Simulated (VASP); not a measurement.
Sn2C3:

```
CELL_PARAMETERS angstrom
4.95127 0.00000 0.00000
0.00000 4.95127 0.00000
0.00000 0.00000 4.10941
ATOMIC_POSITIONS crystal
Sn 0.50000 0.50000 0.00000
Sn 0.50000 0.50000 0.50000
C 0.00000 0.00000 0.81566
C 0.00000 0.00000 0.18434
C 0.00000 0.00000 0.50000
```

The cell was generated, and may not be a known phase.

```yaml
Program: VASP 6.6.1
Task: relaxation of cell and atoms
Functional: PBE
Potentials_or_basis: VASP PAW PBE potentials, release 64 (Sn_d, C)
Cutoff: 600 eV
k_mesh: 3 × 3 × 4
Occupations: gaussian, width 0.2 eV
Spin: no spin polarisation
```

At the start: pressure 29.2 GPa; volume 20.15 Å³/atom.

Task: How do energy, volume and symmetry change on relaxing?

Result: Over 21 steps the energy falls by 474.4 meV/atom and the volume is 19.71 Å³/atom (-2.2 %); space group P4/mmm (No. 123, to 0.1 Å) before and after.

The path:
| step | energy change (eV) | largest force (eV/Å) | pressure (GPa) | volume (Å³) |
| --- | --- | --- | --- | --- |
| 1 | 0.0000 | 6.8818 | 29.19 | 100.74 |
| 2 | -0.2515 | 0.2915 | -9.21 | 154.57 |
| 3 | -0.5376 | 1.0497 | -8.54 | 147.94 |
| 4 | -0.6085 | 1.6032 | -8.13 | 144.60 |
| 5 | -0.6519 | 2.1353 | -7.71 | 139.44 |
| 6 | -1.2273 | 0.3950 | -6.89 | 120.05 |
| 7 | -2.1691 | 2.4762 | 0.34 | 110.39 |
| 8 | -2.1700 | 2.4911 | 1.21 | 109.85 |
| 9 | -2.1703 | 2.4816 | 0.74 | 110.15 |
| 10 | -2.0634 | 0.6154 | -7.36 | 112.45 |
| 11 | -2.2694 | 0.4725 | -2.95 | 111.00 |
| 12 | -2.2843 | 0.5756 | 1.20 | 106.78 |
| 13 | -2.3063 | 0.0624 | -0.57 | 108.62 |
| 14 | -2.3197 | 0.1674 | -0.78 | 107.30 |
| 15 | -2.3489 | 0.4530 | -1.56 | 103.36 |
| 16 | -2.3545 | 0.4436 | -1.26 | 102.62 |
| 17 | -2.3654 | 0.4114 | -0.32 | 100.41 |
| 18 | -2.3581 | 0.3309 | 1.81 | 96.09 |
| 19 | -2.3674 | 0.3885 | 0.32 | 99.04 |
| 20 | -2.3699 | 0.2859 | 0.18 | 98.87 |
| 21 | -2.3720 | 0.0724 | -0.09 | 98.53 |

Final structure:
```
Sn C
1.0
     4.67526    0.00000    0.00000
     0.00000    4.67526    0.00000
     0.00000    0.00000    4.50793
Sn C
2 3
Direct
  0.50000 0.50000 0.00000
  0.50000 0.50000 0.50000
  0.00000 0.00000 0.83589
  0.00000 0.00000 0.16411
  0.00000 0.00000 0.50000
```

Caveat: the k points lie up to 0.45 Å⁻¹ apart in the final cell, too coarse for converged energies and pressures of a metal; the relaxation stopped at a loose force limit of 0.08 eV/Å, so its end isn't a converged minimum.

Timing: the PBE cell relaxation behind this (5 atoms in its input) took 6.7 min on one MPI rank of Intel Xeon 8481C. Command: `mpirun -np 1 vasp_std > vasp.out`. The host was shared, so the time is rough.
